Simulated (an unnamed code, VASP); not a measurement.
**One calculation of Pt, two programs**

```xyz
1
Lattice="0.0000 2.1035 2.1035 2.1035 0.0000 2.1035 2.1035 2.1035 0.0000" Properties=species:S:1:pos:R:3 pbc="T T T"
Pt    0.0000    0.0000    0.0000
```

Alike in both runs: task single point; functional BLYP; k mesh 22 × 22 × 22; occupations fermi-dirac, width 0.05 eV; collinear spin.

```csv
,VASP,unnamed code
version,VASP 6.6.1,unnamed code
potentials or method,"VASP PAW PBE potentials, release 64 (Pt)","plane waves (420 eV) with PAW, scalar-relativistic"
plane-wave cutoff (eV),520,420
valence electrons in the cell,10,18
```

|  | VASP | unnamed code | unnamed code less VASP |
| --- | --- | --- | --- |
| pressure (GPa) | -15.8 | -16.3 | -0.55 |
| net moment per atom (μB) | 0.00 | 0.00 | -0.001 |

VASP's potentials were made for PBE, not for BLYP. VASP's potentials hold 10 valence electrons a cell and the unnamed code's 18, so a difference there can come from the potentials and not from the codes. The unnamed code's warnings: seeded moment not kept.

Neither program's run includes spin-orbit coupling.
